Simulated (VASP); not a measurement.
# Si2Ni (Fm-3m) in VASP: single point with PBEsol

Aim: the single point of Si2Ni with PBEsol.

Everything below comes from runs of VASP 6.6.1. Logs are shortened: lines on timing, memory, paths and dates and some standing lists are left out, and cuts for length are marked.

## (1) The cell of the first run

Symmetry: Fm-3m, No. 225, cubic system. Conventional cell: a = 5.391 Å, b = 5.391 Å, c = 5.391 Å, α = 90.00°, β = 90.00°, γ = 90.00°. Within 3.1 Å of Ni (site symmetry m-3m) lie 8 Si at 2.33 Å. Si (site symmetry -43m) has 4 Ni at 2.33 Å and 6 Si at 2.70 Å within 3.1 Å.

## (2) Single point, PBEsol

The input, INCAR:

```
PREC = Accurate
ENCUT = 600
EDIFF = 1E-6
ISMEAR = 0
SIGMA = 0.1
LREAL = F
LASPH = T
NELM = 120
ALGO = Normal
ISIF = 2
LWAVE = F
LCHARG = T
GGA = PS
LELF = T
LVHAR = T
NBANDS = 16
GGA_COMPAT = F
```

The input, KPOINTS:

```
Automatic mesh
0
Gamma
  14 14 14
```

The input, POSCAR:

```
Si2Ni
1.0
    0.0000000000      2.6956064789      2.6956064789
    2.6956064789      0.0000000000      2.6956064789
    2.6956064789      2.6956064789      0.0000000000
Ni Si
1 2
Direct
    0.0000000000      0.0000000000      0.0000000000
    0.2500000000      0.2500000000      0.2500000000
    0.7500000000      0.7500000000      0.7500000000
```

Potentials or basis: VASP PAW PBE potentials, release 64 (Ni, Si).

On the command line:

```sh
$ cat potpaw_PBE.64/Ni/POTCAR potpaw_PBE.64/Si/POTCAR > POTCAR
$ mpirun -np 1 vasp_std > vasp.out
```

OUTCAR:

```text
PREC = Accurate
   ENCUT = 600
   EDIFF = 1E-6
   ISMEAR = 0
   LREAL = F
   LASPH = T
   NELM = 120
   ISIF = 2
   GGA = PS

 ion  position               nearest neighbor table
   1  0.000  0.000  0.000-   3 2.33   3 2.33   3 2.33   2 2.33   2 2.33   2 2.33   3 2.33   2 2.33

   2  0.250  0.250  0.250-   1 2.33   1 2.33   1 2.33   1 2.33   3 2.70   3 2.70   3 2.70   3 2.70
                             3 2.70   3 2.70
   3  0.750  0.750  0.750-   1 2.33   1 2.33   1 2.33   1 2.33   2 2.70   2 2.70   2 2.70   2 2.70
                             2 2.70   2 2.70

  LATTYP: Found a face centered cubic cell.
 ALAT       =     5.3912129578

  Lattice vectors:

 A1 = (   0.0000000000,   2.6956064789,   2.6956064789)
 A2 = (   2.6956064789,   0.0000000000,   2.6956064789)
 A3 = (   2.6956064789,   2.6956064789,   0.0000000000)

Analysis of symmetry for initial positions (statically):
=====================================================================
 Subroutine PRICEL returns:
 Original cell was already a primitive cell.

 Routine SETGRP: Setting up the symmetry group for a
 face centered cubic supercell.

 Subroutine GETGRP returns: Found 48 space group operations
 (whereof 48 operations were pure point group operations)
 out of a pool of 48 trial point group operations.

The static configuration has the point symmetry O_h .

Analysis of symmetry for dynamics (positions and initial velocities):
=====================================================================
 Subroutine PRICEL returns:
 Original cell was already a primitive cell.

 Routine SETGRP: Setting up the symmetry group for a
 face centered cubic supercell.

 Subroutine GETGRP returns: Found 48 space group operations
 (whereof 48 operations were pure point group operations)
 out of a pool of 48 trial point group operations.

The dynamic configuration has the point symmetry O_h .

 Subroutine INISYM returns: Found 48 space group operations
 (whereof 48 operations are pure point group operations),
 and found     1 'primitive' translations

----------------------------------------------------------------------------------------

                                     Primitive cell

  volume of cell :      39.1741

  direct lattice vectors                    reciprocal lattice vectors
     0.000000000  2.695606479  2.695606479    -0.185487015  0.185487015  0.185487015
     2.695606479  0.000000000  2.695606479     0.185487015 -0.185487015  0.185487015
[... 88 lines left out ...]
   LREAL  =      F    real-space projection
   EDIFFG = 0.1E-04   stopping-criterion for IOM
   NSW    =      0    number of steps for IOM
   IBRION =     -1    ionic relax: 0-MD 1-quasi-New 2-CG
   NFREE  =      0    steps in history (QN), initial steepest desc. (CG)
   ISIF   =      2    stress and relaxation
   ISYM   =      2    0-nonsym 1-usesym 2-fastsym
   POTIM  = 0.5000    time-step for ionic-motion
   TEBEG  =    0.0;   TEEND  =   0.0 temperature during run
   PSTRESS=    0.0 pullay stress
   NELECT =      18.0000    total number of electrons
   NUPDOWN=      -1.0000    fix difference up-down
   EMIN   =  10.00;   EMAX   =-10.00  energy-range for DOS
   EFERMI =   0.00;   METHOD = LEGACY
   ISMEAR =     0;   SIGMA  =   0.10  broadening in eV -4-tet -1-fermi 0-gaus
   EFERMI_NEDOS =   21; number of points for ismear=-14 and -15
   IALGO  =     38    algorithm
   IMIX   =      4    mixing-type and parameters
     AMIX     =   0.40;   BMIX     =  1.00
     AMIX_MAG =   1.60;   BMIX_MAG =  1.00
  volume/ion in A,a.u.               =      13.06        88.12
  Fermi-wavevector in a.u.,A,eV,Ry     =   1.263279  2.387251 21.713172  1.595873
  Thomas-Fermi vector in A             =   2.396644
   LORBIT       =      0    0 simple, 1 ext, 2 COOP (PROOUT), +10 PAW based schemes
   GGA     = PS    functional components
   LHFCALC =     F    Hartree Fock is set to
   AEXX    =    0.0000 exact exchange contribution
   IVDW    =     0    specifies the selected vdW correction
   LEPSILON=     F    determine dielectric tensor
   LRPA    =     F    only Hartree local field effects (RPA)
 non-spin polarized calculation
 Gauss-broadening in eV      SIGMA  =   0.10
  energy-cutoff  :      600.00
  volume of cell :       39.17
 maximum number of plane-waves:      1326
   NGX = 15   NGY = 15   NGZ = 15

 number of electron      17.9999991 magnetization

 Free energy of the ion-electron system (eV)
  ---------------------------------------------------
  ext. energy  EPLUGINS =         0.00000000
  ---------------------------------------------------
  free energy    TOTEN  =       -18.98364203 eV

  energy without entropy =      -18.97928879  energy(sigma->0) =      -18.98146541

 E-fermi :  10.5313     XC(G=0): -11.7358

 val. band max:       10.4762853109   @ k =  -0.0714   0.0714   0.0000
 cond. band min:      10.5569736203   @ k =  -0.2143   0.1429   0.0000
 fundamental gap:      0.0806883093
 Fermi energy:        10.5312819526

 k-point     1 :       0.0000    0.0000    0.0000
  band No.  band energies     occupation
      1      -3.4483      2.00000
      2       5.2175      2.00000
      3       5.2175      2.00000
      4       5.2175      2.00000
      5       6.9233      2.00000
      6       6.9233      2.00000
[... 433 lines left out ...]
      3       5.3806      2.00000
      4       5.4225      2.00000
      5       6.3866      2.00000
      6       7.0558      2.00000
[... 8 lines left out ...]
     15      17.5588      0.00000
     16      17.8045      0.00000

 [... further k-points ...]

------------------------ aborting loop because EDIFF is reached ----------------------------------------

  FORCE on cell =-STRESS in cart. coord.  units (eV):
  Direction    XX          YY          ZZ          XY          YZ          ZX
  --------------------------------------------------------------------------------------
  -------------------------------------------------------------------------------------
  Total        0.0142811      0.0142811      0.0142811      0.0000000      0.0000000     -0.0000000
  in kB        0.5840810      0.5840810      0.5840810      0.0000000      0.0000000     -0.0000000
  external PRESSURE =       0.5840810 kB  Pullay stress =       0.0000000 kB

 VOLUME and BASIS-vectors are now :
 -----------------------------------------------------------------------------
  energy-cutoff  :      600.00
  volume of cell :       39.17
      direct lattice vectors                 reciprocal lattice vectors
     0.000000000  2.695606479  2.695606479    -0.185487015  0.185487015  0.185487015
     2.695606479  0.000000000  2.695606479     0.185487015 -0.185487015  0.185487015
     2.695606479  2.695606479  0.000000000     0.185487015  0.185487015 -0.185487015

 POSITION                                       TOTAL-FORCE (eV/Angst)
 -----------------------------------------------------------------------------------
      0.00000      0.00000      0.00000        -0.000000      0.000000     -0.000000
      1.34780      1.34780      1.34780        -0.000000      0.000000      0.000000
      4.04341      4.04341      4.04341         0.000000     -0.000000     -0.000000
 -----------------------------------------------------------------------------------
    total drift:                                0.000000     -0.000000     -0.000000

  FREE ENERGIE OF THE ION-ELECTRON SYSTEM (eV)
  ---------------------------------------------------
  free  energy   TOTEN  =       -18.9836420268 eV

  energy  without entropy=      -18.9792887915  energy(sigma->0) =      -18.98146541
```

stdout:

```text
POSCAR found type information on POSCAR NiSi
 POSCAR found :  2 types and       3 ions
 scaLAPACK will be used
 -----------------------------------------------------------------------------
|                                                                             |
|                                                                             |
|     You enforced a specific xc type in the INCAR file but a different       |
|     I HOPE YOU KNOW WHAT YOU ARE DOING!                                     |
|                                                                             |
 -----------------------------------------------------------------------------

 LDA part: xc-table for (Slater+PW92), standard interpolation
 POSCAR, INCAR and KPOINTS ok, starting setup
 FFT: planning ... GRIDC
 FFT: planning ... GRID_SOFT
 FFT: planning ... GRID
 WAVECAR not read
 entering main loop
```

Wall time 2.2 min (1 thread of Intel Xeon (Emerald Rapids), shared host); peak memory 0.22 GiB.

What came out:

| Quantity | Value |
| --- | --- |
| Free energy | -18.9836 eV |
| Pressure | 0.1 GPa |
| Band gap on the k mesh | zero (bands 9 and 10 overlap by 2.13 eV) |

Caveat: the PAW data sets were made with another functional, which shifts forces and pressure a little.

The gap in the log of VASP goes by the Fermi energy; the results here count the filled bands.